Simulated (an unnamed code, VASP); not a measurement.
# NbN: VASP beside the unnamed code

The input INCAR:

```
SYSTEM = NbN
ALGO = Normal
EDIFF = 1E-6
ENCUT = 600
GGA = CA
GGA_COMPAT = .FALSE.
ISIF = 2
ISMEAR = -1
LASPH = .TRUE.
LCHARG = .FALSE.
LREAL = .FALSE.
LWAVE = .FALSE.
NBANDS = 16
NELM = 120
PREC = Accurate
SIGMA = 0.08
```

Contents of KPOINTS:

```
k-points
0
G
  13 13 13
  0 0 0
```

The input POSCAR:

```
NbN
1.0
    0.0000000000      2.2383900000      2.1945000000
    2.2383900000      0.0000000000      2.1945000000
    2.2383900000      2.2383900000      0.0000000000
Nb N
1 1
Direct
    0.5000000000      0.5000000000      0.5000000000
    0.0000000000      0.0000000000      0.0000000000
```

Input for the unnamed code:

```yaml
crystal:
  lattice:
    - [0.0, 2.23839, 2.1945]
    - [2.23839, 0.0, 2.1945]
    - [2.23839, 2.23839, 0.0]
  atoms:
    - { symbol: Nb, position: [0.5, 0.5, 0.5] }
    - { symbol: "N", position: [0.0, 0.0, 0.0] }
kpoints:
  mp_grid: { grid: [13, 13, 13] }
  band_path:
    path:
      - [0.0, 0.0, 0.0]
      - [0.0, 0.5, 0.5]
      - [0.25, 0.75, 0.5]
      - [0.0, 0.5, 0.0]
      - [0.0, 0.0, 0.0]
      - [0.5, 0.5, 0.0]
      - [0.38005, 0.61995, 0.0]
      - [-0.38005, 0.38005, 0.0]
      - [0.0, 0.0, 0.0]
    npoints: 5
scf:
  occupations: { method: fermi_dirac, width: 0.08 }
hamiltonian:
  xc: lda
  pseudopotentials: { kind: all_electron, lapw: { basis_error: 0.00025 } }
output:
  forces: true
  stress: true
  eigenvalues: true
```

Change from the starting cell: equal xx and yy strain of +2 %.

Alike in both runs: task single point; functional LDA; k mesh 13 × 13 × 13; occupations fermi-dirac, width 0.08 eV; no spin polarisation.

```csv
,VASP,unnamed code
version,VASP 6.6.1,unnamed code
potentials or method,"VASP PAW LDA potentials, release 64 (Nb_sv, N), cutoff 600 eV","all-electron LAPW, scalar-relativistic"
```

|  | VASP | unnamed code | unnamed code less VASP |
| --- | --- | --- | --- |
| pressure (GPa) | -18.8 | -18.8 | +0.02 |
| traceless stress, the component that is largest in VASP (GPa) | 6.65 | 6.63 | -0.017 |

LDA's correlation is that of Perdew and Zunger in VASP and of Perdew and Wang (1992) in the unnamed code. The unnamed code ran all-electron here, and VASP with PAW potentials.

Cost of the runs:

- unnamed code: 29 s of wall time on 1 thread of an Intel Xeon 6975P-C (Granite Rapids), started by `dft run input.yaml --threads 1 --pin off --max-ram 3072MiB --backend cpu --events-out ev --progress --plain --runs-dir out`.

Each time is that of a single run on a host shared with other jobs, which can slow it. A run may also have computed things that aren't shown. The unnamed code was a development build. These times show the scale of the cost.
